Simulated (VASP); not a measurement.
# Si15H2C16 (a cell with a defect) in VASP: single point with PBE

Aim: the single point of Si15H2C16 (a cell with a defect) with PBE.

Everything below comes from runs of VASP 6.6.1. Logs are shortened: lines on timing, memory, paths and dates and some standing lists are left out, and cuts for length are marked.

## 1. The cell of the first run

The cell holds a defect, 33 atoms: a = 6.188 Å, b = 6.188 Å, c = 10.129 Å, α = 90.00°, β = 90.00°, γ = 120.00°.

## 2. Single point, PBE

The input, INCAR:

```
PREC = Accurate
ENCUT = 520
EDIFF = 1E-6
ISMEAR = -1
SIGMA = 0.01
LREAL = Auto
LASPH = True
NELM = 120
ALGO = Normal
ISIF = 2
LWAVE = False
LCHARG = False
GGA = PE
NBANDS = 85
GGA_COMPAT = False
```

The input, KPOINTS:

```
Automatic mesh
0
Gamma
  1 1 1
  0.25 0.25 0.25
```

The input, POSCAR:

```
Si15H2C16
1.0
    6.1879230256      0.0000000581      0.0000000000
   -3.0939615631      5.3588985078      0.0000000000
    0.0000000000      0.0000000000     10.1287833594
Si C H
15 16 2
Direct
    0.3374378157      0.1659500036      0.9373941914
   -0.0026805513     -0.0048270957      0.6879356739
    0.0046710447      0.0007118435      0.1904405263
    0.3365649364      0.6652650623      0.9378011574
    0.1620034664      0.8315948604      0.4389938488
   -0.0028558527      0.4978622189      0.6880405282
    0.0048661722      0.5043149689      0.1905535616
    0.8364887005      0.1657932582      0.9379176768
    0.6571953233      0.3298706765      0.4367119559
    0.4997640185     -0.0026959397      0.6873017077
    0.5034844551      0.0017408458      0.1870104989
    0.8377696543      0.6656792989      0.9381162646
    0.6610010666      0.8309400254      0.4369403132
    0.4939841373      0.4955779050      0.6851930261
    0.5114724431      0.5060622019      0.1890857432
    0.3330852762      0.1631911676      0.7498037703
    0.1790546631      0.3405517605      0.2370103675
   -0.0132628009     -0.0192767363      0.5027543720
    0.0044627624      0.0015977865      0.0011216983
    0.3323193219      0.6633782242      0.7504161058
    0.1708010554      0.8368213827      0.2513024535
   -0.0126194418      0.5052241119      0.5032212361
    0.0036401086      0.4993270200      0.0022392495
    0.8339399803      0.1636252637      0.7506193737
    0.6712068834      0.3349828874      0.2498985813
    0.4963545277     -0.0020598015      0.5010016442
    0.5025667262     -0.0005318323      0.0006313375
    0.8329038066      0.6635543503      0.7523059168
    0.6710480313      0.8389481103      0.2494514737
    0.5164031200      0.5098753841      0.5007490814
    0.5040628308      0.5000014109      0.0004500755
    0.0934317136      0.1726147117      0.4640713170
    0.0875965141      0.4160861484      0.4628408320
```

Potentials or basis: VASP PAW PBE potentials, release 64 (Si, C, H).

Run with:

```console
$ cat potpaw_PBE.64/Si/POTCAR potpaw_PBE.64/C/POTCAR potpaw_PBE.64/H/POTCAR > POTCAR
$ mpirun -np 1 vasp_std > vasp.out
```

OUTCAR:

```text
PREC = Accurate
   ENCUT = 520
   EDIFF = 1E-6
   ISMEAR = -1
   LREAL = Auto
   LASPH = True
   NELM = 120
   ISIF = 2
   GGA = PE

 ion  position               nearest neighbor table
   1  0.337  0.166  0.937-  27 1.89  19 1.90  16 1.90  31 1.90  11 3.09   8 3.09  10 3.09   4 3.09
                            12 3.09  12 3.09   4 3.10   8 3.10  14 3.11   2 3.12   3 3.12  15 3.13
   2  0.997  0.995  0.688-  18 1.88  24 1.89  28 1.89  16 1.91   5 3.07   6 3.08  14 3.09  10 3.09
                            12 3.09   8 3.09  10 3.10  14 3.10   6 3.11   1 3.12  13 3.12
   3  0.005  0.001  0.190-  21 1.87  17 1.88  29 1.89  19 1.92  15 3.06   5 3.07   7 3.07  11 3.08
                            13 3.10  11 3.10   7 3.12   8 3.12   1 3.12  12 3.12  15 3.13
   4  0.337  0.665  0.938-  31 1.89  20 1.90  23 1.90  27 1.90  12 3.09   1 3.09   8 3.09   8 3.10
                             1 3.10  10 3.10  12 3.10  14 3.10  11 3.10  15 3.11   6 3.12   7 3.12
   5  0.162  0.832  0.439-  18 1.86  22 1.87  26 1.90  21 1.90   3 3.07   7 3.07   9 3.07   2 3.07
                            13 3.09   6 3.09  13 3.10  10 3.10   9 3.11  11 3.14
   6  0.997  0.498  0.688-  22 1.87  28 1.88  24 1.90  20 1.90   2 3.08  12 3.08  14 3.08  10 3.09
                             5 3.09   8 3.09  10 3.10  14 3.11   2 3.11   4 3.12   9 3.13
   7  0.005  0.504  0.191-  17 1.87  21 1.89  25 1.89  23 1.91  15 3.06   5 3.07   3 3.07  11 3.08
                            12 3.10  11 3.11   9 3.11   3 3.12   4 3.12  15 3.13   8 3.14
   8  0.836  0.166  0.938-  19 1.89  24 1.90  27 1.90  23 1.90   1 3.09  12 3.09  11 3.09   4 3.09
                             2 3.09   6 3.09   4 3.10  12 3.10   1 3.10  10 3.11   3 3.12   7 3.14
   9  0.657  0.330  0.437-  30 1.84  25 1.89  22 1.89  26 1.89  15 3.05  14 3.07   5 3.07  11 3.08
                            13 3.09  13 3.10  10 3.10   7 3.11   5 3.11   6 3.13
  10  0.500  0.997  0.687-  26 1.89  16 1.89  20 1.90  24 1.90  13 3.08   2 3.09  14 3.09   6 3.09
                             1 3.09   5 3.10   4 3.10   6 3.10  14 3.10   9 3.10   2 3.10   8 3.11
  11  0.503  0.002  0.187-  29 1.88  27 1.89  25 1.90  21 1.90   9 3.08   7 3.08  13 3.08   3 3.08
                             1 3.09   8 3.09  15 3.09  15 3.10   4 3.10   3 3.10   7 3.11   5 3.14
  12  0.838  0.666  0.938-  28 1.88  23 1.90  31 1.90  19 1.91   6 3.08  15 3.09   4 3.09   2 3.09
                             8 3.09   1 3.09   1 3.09   8 3.10   4 3.10   7 3.10   3 3.12
  13  0.661  0.831  0.437-  30 1.84  18 1.87  26 1.89  29 1.90  15 3.06  11 3.08  10 3.08   9 3.09
                             5 3.09  14 3.09   5 3.10   9 3.10   3 3.10   2 3.12
  14  0.494  0.496  0.685-  30 1.87  20 1.89  16 1.90  28 1.94   9 3.07   6 3.08   2 3.09  10 3.09
                            13 3.09  10 3.10   4 3.10   2 3.10   1 3.11   6 3.11
  15  0.511  0.506  0.189-  17 1.85  25 1.88  29 1.89  31 1.91   9 3.05  13 3.06   3 3.06   7 3.06
                            12 3.09  11 3.09  11 3.10   4 3.11   7 3.13   3 3.13   1 3.13
  16  0.333  0.163  0.750-  10 1.89  14 1.90   1 1.90   2 1.91
  17  0.179  0.341  0.237-  15 1.85   7 1.87   3 1.88
  18  0.987  0.981  0.503-  32 1.10   5 1.86  13 1.87   2 1.88
  19  0.004  0.002  0.001-   8 1.89   1 1.90  12 1.91   3 1.92
  20  0.332  0.663  0.750-  14 1.89   4 1.90  10 1.90   6 1.90
  21  0.171  0.837  0.251-   3 1.87   7 1.89  11 1.90   5 1.90
  22  0.987  0.505  0.503-  33 1.09   5 1.87   6 1.87   9 1.89
  23  0.004  0.499  0.002-  12 1.90   4 1.90   8 1.90   7 1.91
  24  0.834  0.164  0.751-   2 1.89   8 1.90   6 1.90  10 1.90
  25  0.671  0.335  0.250-  15 1.88   7 1.89   9 1.89  11 1.90
[... 212 lines left out ...]
   LORBIT       =      0    0 simple, 1 ext, 2 COOP (PROOUT), +10 PAW based schemes
   GGA     = PE    functional components
   LHFCALC =     F    Hartree Fock is set to
   AEXX    =    0.0000 exact exchange contribution
   IVDW    =     0    specifies the selected vdW correction
   LEPSILON=     F    determine dielectric tensor
   LRPA    =     F    only Hartree local field effects (RPA)
 non-spin polarized calculation
  energy-cutoff  :      520.00
  volume of cell :      335.88
 maximum number of plane-waves:      9024
 NGX is ok and might be reduce to    48

 number of electron     126.0000001 magnetization

 Free energy of the ion-electron system (eV)
  ---------------------------------------------------
  ext. energy  EPLUGINS =         0.00000000
  ---------------------------------------------------
  free energy    TOTEN  =      -243.52013423 eV

  energy without entropy =     -243.52013423  energy(sigma->0) =     -243.52013423

 E-fermi :   7.5182     XC(G=0): -11.1649

 val. band max:        7.3244020139   @ k =   0.2500   0.5000   0.2500
 cond. band min:       7.7145623851   @ k =   0.5000  -0.2500   0.2500
 fundamental gap:      0.3901603712
 Fermi energy:         7.5181678029

 k-point     1 :       0.2500    0.2500    0.2500
  band No.  band energies     occupation
      1      -7.0130      2.00000
      2      -6.4368      2.00000
      3      -6.0720      2.00000
      4      -5.9275      2.00000
      5      -5.5290      2.00000
      6      -5.3579      2.00000
[... 457 lines left out ...]
     74      13.0474      0.00000
     75      13.2323      0.00000
 [bands above 75 left out]

------------------------ aborting loop because EDIFF is reached ----------------------------------------

  FORCE on cell =-STRESS in cart. coord.  units (eV):
  Direction    XX          YY          ZZ          XY          YZ          ZX
  --------------------------------------------------------------------------------------
  -------------------------------------------------------------------------------------
  Total       -0.3565158     -0.3802226      5.1371049     -2.0919134     -1.9399898     -3.2400635
  in kB       -1.7006370     -1.8137222     24.5048076     -9.9787597     -9.2540600    -15.4556182
  external PRESSURE =       6.9968161 kB  Pullay stress =       0.0000000 kB

 VOLUME and BASIS-vectors are now :
 -----------------------------------------------------------------------------
  energy-cutoff  :      520.00
  volume of cell :      335.88
      direct lattice vectors                 reciprocal lattice vectors
     6.187923026  0.000000058  0.000000000     0.161605112  0.093302757  0.000000000
    -3.093961563  5.358898508  0.000000000    -0.000000002  0.186605511  0.000000000
     0.000000000  0.000000000 10.128783359     0.000000000  0.000000000  0.098728541

 POSITION                                       TOTAL-FORCE (eV/Angst)
 -----------------------------------------------------------------------------------
      1.57460      0.88931      9.49466        -0.132605      0.080197     -0.007380
      3.09231      5.33303      6.96795         0.111782      0.036614     -0.009488
      0.02670      0.00381      1.92893        -0.079781      0.167572     -0.058217
      0.02433      3.56509      9.49878        -0.043428      0.068882      0.013992
     -1.57046      4.45643      4.44647         0.164744     -0.167265     -0.005097
      4.62988      2.66799      6.96901         0.141794     -0.091457     -0.067454
[... 25 lines left out ...]
      0.04408      0.92502      4.70048        -0.018433     -0.009482      0.044149
     -0.74531      2.22976      4.68801         0.156043     -0.051508     -0.034776
 -----------------------------------------------------------------------------------
    total drift:                               -0.049993     -0.013008     -0.020451

  FREE ENERGIE OF THE ION-ELECTRON SYSTEM (eV)
  ---------------------------------------------------
  free  energy   TOTEN  =      -243.5201342347 eV

  energy  without entropy=     -243.5201342339  energy(sigma->0) =     -243.52013423
```

Run time: 7.2 min. Hardware: 1 thread of Intel Xeon 8481C, shared host; peak memory 0.47 GiB.

Results:

```yaml
Free_energy: -243.5201 eV
Pressure: 0.7 GPa
Largest_force: 0.375 eV/Å
Band_gap_on_the_k_mesh: 0.39 eV
```

Forces in eV/Å, atoms in the order of the input:
```
Si  -0.133  0.080 -0.007
Si   0.112  0.037 -0.009
Si  -0.080  0.168 -0.058
Si  -0.043  0.069  0.014
Si   0.165 -0.167 -0.005
Si   0.142 -0.091 -0.067
Si  -0.025  0.000  0.119
Si  -0.083  0.005  0.015
Si   0.254  0.032  0.043
Si   0.043  0.015 -0.007
Si  -0.116  0.089  0.002
Si  -0.259  0.084  0.154
Si  -0.182  0.018 -0.190
Si   0.030 -0.119  0.103
Si  -0.199 -0.050 -0.043
C   -0.135  0.054  0.004
C    0.080 -0.071 -0.055
C    0.163  0.285  0.182
C    0.055 -0.134  0.035
C   -0.132  0.074 -0.006
C    0.142 -0.104 -0.026
C   -0.119  0.052  0.039
C    0.072 -0.029 -0.172
C   -0.162  0.082  0.022
C    0.123 -0.090 -0.030
C   -0.037  0.030  0.008
C    0.072 -0.047 -0.002
C   -0.199 -0.008 -0.190
C    0.191 -0.091  0.088
C    0.000 -0.140  0.036
C    0.124  0.029 -0.003
H   -0.018 -0.009  0.044
H    0.156 -0.052 -0.035
```

Levels at points of the mesh, in eV from the valence-band top:
```
           k point  band 61  band 62  band 63  band 64  band 65  band 66
(0.25, 0.25, 0.25)    -0.94    -0.67    -0.13     0.39     3.83     4.02
```

Caveat: the k points lie up to 0.59 Å⁻¹ apart.
